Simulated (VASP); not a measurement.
# GaN in VASP: notebook, part 2 of 2

VASP 6.6.1.

### Step 3. Single point, PBE+D3(BJ)

The input, INCAR:

```
  PREC = Accurate
  ENCUT = 520
  EDIFF = 1E-6
  ISMEAR = 0
  SIGMA = 0.05
  LREAL = F
  LASPH = T
  NELM = 120
  ALGO = Normal
  ISIF = 2
  LWAVE = F
  LCHARG = T
  LDIPOL = T
  IDIPOL = 3
  DIPOL = 0.5 0.5 0.357
  GGA = PE
  IVDW = 12
  LELF = T
  LVHAR = T
  LVACPOTAV = T
  NBANDS = 26
  GGA_COMPAT = F
  NELMDL = -8
```

The input, KPOINTS:

```
regular mesh
0
Gamma
  9 9 1
```

The input, POSCAR:

```
GaN
1.0
    3.2066588448      0.0000000000      0.0000000000
   -1.6033294224      2.7770480208      0.0000000000
    0.0000000000      0.0000000000     17.5000000000
Ga N
2 2
Direct
    0.3333333333      0.6666666667      0.2571428571
    0.3333333333      0.6666666667      0.4571428571
    0.6666666667      0.3333333333      0.2571428571
    0.0000000000      1.0000000000      0.4571428571
```

Potentials or basis: VASP PAW PBE potentials, release 64 (Ga_d, N).

Launch:

```console
$ cat potpaw_PBE.64/Ga_d/POTCAR potpaw_PBE.64/N/POTCAR > POTCAR
$ mpirun -np 1 vasp_std > vasp.out
```

OUTCAR:

```text
PREC = Accurate
   ENCUT = 520
   EDIFF = 1E-6
   ISMEAR = 0
   LREAL = F
   LASPH = T
   NELM = 120
   ISIF = 2
   GGA = PE
   IVDW = 12
   NELMDL = -8
 IVDW          = 12

 ion  position               nearest neighbor table
   1  0.333  0.667  0.257-   3 1.85   3 1.85   3 1.85
   2  0.333  0.667  0.457-   4 1.85   4 1.85   4 1.85
   3  0.667  0.333  0.257-   1 1.85   1 1.85   1 1.85
   4  0.000  0.000  0.457-   2 1.85   2 1.85   2 1.85

  LATTYP: Found a hexagonal cell.
 ALAT       =     3.2066588448
 C/A-ratio  =     5.4573937693

  Lattice vectors:

 A1 = (   3.2066588448,   0.0000000000,   0.0000000000)
 A2 = (  -1.6033294224,   2.7770480208,   0.0000000000)
 A3 = (   0.0000000000,   0.0000000000,  17.5000000000)

Analysis of symmetry for initial positions (statically):
=====================================================================
 Subroutine PRICEL returns:
 Original cell was already a primitive cell.

 Routine SETGRP: Setting up the symmetry group for a
 hexagonal supercell.

 Subroutine GETGRP returns: Found 12 space group operations
 (whereof  6 operations were pure point group operations)
 out of a pool of 24 trial point group operations.

The static configuration has the point symmetry C_3v.
 The point group associated with its full space group is D_3d.

Analysis of symmetry for dynamics (positions and initial velocities):
=====================================================================
 Subroutine PRICEL returns:
 Original cell was already a primitive cell.

 Routine SETGRP: Setting up the symmetry group for a
 hexagonal supercell.

 Subroutine GETGRP returns: Found 12 space group operations
 (whereof  6 operations were pure point group operations)
 out of a pool of 24 trial point group operations.

The dynamic configuration has the point symmetry C_3v.
 The point group associated with its full space group is D_3d.

[... 111 lines left out ...]
  Fermi-wavevector in a.u.,A,eV,Ry     =   1.004502  1.898234 13.728617  1.009025
  Thomas-Fermi vector in A             =   2.137122
   LORBIT       =      0    0 simple, 1 ext, 2 COOP (PROOUT), +10 PAW based schemes
   GGA     = PE    functional components
   LHFCALC =     F    Hartree Fock is set to
   AEXX    =    0.0000 exact exchange contribution
   IVDW    =    12    specifies the selected vdW correction
   LEPSILON=     F    determine dielectric tensor
   LRPA    =     F    only Hartree local field effects (RPA)
 non-spin polarized calculation
 Gauss-broadening in eV      SIGMA  =   0.05
  energy-cutoff  :      520.00
  volume of cell :      155.84
 maximum number of plane-waves:      4254
 NGX is ok and might be reduce to    24
   NGX = 11   NGY = 11   NGZ = 65

 dipolmoment           0.000000      0.000000      0.000089 electrons x Angstroem

 number of electron      35.9999994 magnetization

 dipolmoment           0.000000      0.000000     -0.000003 electrons x Angstroem

 Free energy of the ion-electron system (eV)
  ---------------------------------------------------
  ext. energy  EPLUGINS =         0.00000000
  ---------------------------------------------------
  free energy    TOTEN  =       -22.88283754 eV

  energy without entropy =      -22.88283754  energy(sigma->0) =      -22.88283754

 E-fermi :  -2.0489     XC(G=0):  -4.4581

 val. band max:       -2.3283297867   @ k =   0.3333   0.3333   0.0000
 cond. band min:      -0.4855516702   @ k =   0.0000   0.0000   0.0000
 fundamental gap:      1.8427781165
 Fermi energy:        -2.0489074973

 k-point     1 :       0.0000    0.0000    0.0000
  band No.  band energies     occupation
      1     -17.6238      2.00000
      2     -17.5664      2.00000
      3     -15.6704      2.00000
      4     -15.6704      2.00000
      5     -15.6686      2.00000
      6     -15.6686      2.00000
[... 337 lines left out ...]
     25       7.0688      0.00000
     26       7.0688      0.00000

------------------------ aborting loop because EDIFF is reached ----------------------------------------

 Edisp (eV)   -0.52666

 E8    (eV) :    -0.2210

  FORCE on cell =-STRESS in cart. coord.  units (eV):
  Direction    XX          YY          ZZ          XY          YZ          ZX
  --------------------------------------------------------------------------------------
  -------------------------------------------------------------------------------------
  Total      -0.25450    -0.25450     0.05523     0.00000    -0.00000     0.00000
  in kB      -2.61655    -2.61655     0.56783     0.00000    -0.00000     0.00000
  external pressure =       -1.56 kB  Pullay stress =        0.00 kB

 VOLUME and BASIS-vectors are now :
 -----------------------------------------------------------------------------
  energy-cutoff  :      520.00
  volume of cell :      155.84
      direct lattice vectors                 reciprocal lattice vectors
     3.206658845  0.000000000  0.000000000     0.311851073  0.180047301  0.000000000
    -1.603329422  2.777048021  0.000000000     0.000000000  0.360094601  0.000000000
     0.000000000  0.000000000 17.500000000     0.000000000  0.000000000  0.057142857

 POSITION                                       TOTAL-FORCE (eV/Angst)
 -----------------------------------------------------------------------------------
     -0.00000      1.85137      4.50000         0.000000      0.000000      0.030101
     -0.00000      1.85137      8.00000         0.000000      0.000000     -0.030101
      1.60333      0.92568      4.50000        -0.000000      0.000000     -0.054799
      0.00000      0.00000      8.00000        -0.000000      0.000000      0.054799
 -----------------------------------------------------------------------------------
    total drift:                               -0.000000      0.000000     -0.000141

  FREE ENERGIE OF THE ION-ELECTRON SYSTEM (eV)
  ---------------------------------------------------
  free  energy   TOTEN  =       -23.4095000908 eV

  energy  without entropy=      -23.4095000908  energy(sigma->0) =      -23.40950009

 vacuum level on the upper side and lower side of the slab         2.997         2.997
```

OSZICAR:

```text
N       E                     dE             d eps       ncg     rms          rms(c)
DAV:   1     0.309095244353E+03    0.30910E+03   -0.17377E+04   636   0.162E+03
DAV:   2     0.265196240859E+02   -0.28258E+03   -0.26525E+03   720   0.419E+02
DAV:   3    -0.252317381178E+02   -0.51751E+02   -0.51029E+02   782   0.148E+02
[... 16 lines left out ...]
DAV:  20    -0.228827373874E+02   -0.10639E-03   -0.93219E-06   756   0.302E-02    0.771E-03
DAV:  21    -0.228828136472E+02   -0.76260E-04   -0.10661E-05   620   0.447E-02    0.936E-04
DAV:  22    -0.228828342554E+02   -0.20608E-04   -0.30182E-06   560   0.116E-02    0.245E-03
DAV:  23    -0.228828365514E+02   -0.22960E-05   -0.41212E-07   520   0.578E-03    0.934E-04
DAV:  24    -0.228828375383E+02   -0.98690E-06   -0.17428E-07   496   0.278E-03
   1 F= -.23409500E+02 E0= -.23409500E+02  d E =-.380171E-16
```

Wall time 73 s (1 thread of Intel Xeon 8481C, shared host); peak memory 0.27 GiB.

What came out:

```
Free energy                : -23.4095 eV
Largest force              : 0.055 eV/Å
Band gap on the k mesh     : 1.84 eV (least direct gap 2.12 eV)
Dispersion energy per atom : -0.132 eV
```

Forces on the atoms (eV/Å):
```
Ga   0.000  0.000  0.030
Ga   0.000  0.000 -0.030
N    0.000  0.000 -0.055
N    0.000  0.000  0.055
```

### Step 4. Single point, PBE+D3(BJ)

The input, INCAR:

```
SYSTEM = GaN
PREC = Accurate ; ENCUT = 520
EDIFF = 1E-6 ; ISMEAR = 0
SIGMA = 0.05 ; LREAL = .False.
LASPH = .True. ; NELM = 120
ALGO = Normal ; ISIF = 2
LWAVE = .False. ; LCHARG = .False.
LDIPOL = .True. ; IDIPOL = 3
DIPOL = 0.5 0.5 0.391 ; GGA = PE
IVDW = 12 ; NBANDS = 26
GGA_COMPAT = .False. ; NELMDL = -8
```

The input, KPOINTS:

```
regular mesh
0
Gamma
  9 9 1
  0 0 0
```

The input, POSCAR:

```
GaN
1.0
    3.2066588448      0.0000000000      0.0000000000
   -1.6033294224      2.7770480208      0.0000000000
    0.0000000000      0.0000000000     17.5000000000
Ga N
2 2
Direct
    0.3333333333      0.6666666667      0.2571428571
    0.3333333333      0.6666666667      0.5257142857
    0.6666666667      0.3333333333      0.2571428571
    0.0000000000      1.0000000000      0.5257142857
```

Launch:

```console
$ cat potpaw_PBE.64/Ga_d/POTCAR potpaw_PBE.64/N/POTCAR > POTCAR
$ mpirun -np 1 vasp_std > vasp.out
```

It took 69 s on 1 thread of Intel Xeon 8481C, shared host; peak memory 0.27 GiB.

The run converged. Its results:

```
Free energy                : -23.3468 eV
Largest force              : 0.049 eV/Å
Band gap on the k mesh     : 1.94 eV (least direct gap 2.24 eV)
Dispersion energy per atom : -0.108 eV
```

Forces on the atoms (eV/Å):
```
Ga   0.000  0.000  0.049
Ga   0.000  0.000 -0.049
N    0.000  0.000  0.009
N    0.000  0.000 -0.009
```

Levels at points of the mesh, in eV from the valence-band top:
| k point | band 14 | band 15 | band 16 | band 17 | band 18 | band 19 | band 20 | band 21 | band 22 | band 23 |
| --- | --- | --- | --- | --- | --- | --- | --- | --- | --- | --- |
| (0.00, 0.00, 0.00) | -2.43 | -0.30 | -0.30 | -0.30 | -0.30 | 1.94 | 2.53 | 4.78 | 5.20 | 5.81 |

### Step 5. The runs side by side

```csv
cell,gap on the mesh (eV),largest force (eV/Å)
"as given, atomic positions A",2.00,0.03
"as given, atomic positions B",1.84,0.05
"as given, atomic positions C",1.94,0.05
```

Alike in all rows: task single point; level PBE+D3(BJ); potentials or basis VASP PAW PBE potentials, release 64 (Ga_d, N); no spin polarisation; k mesh 9 × 9 × 1; cutoff (eV) 520; smearing gaussian 0.05 eV.

Total energies depend on the potentials used, so only differences within one code and one set of settings carry meaning.
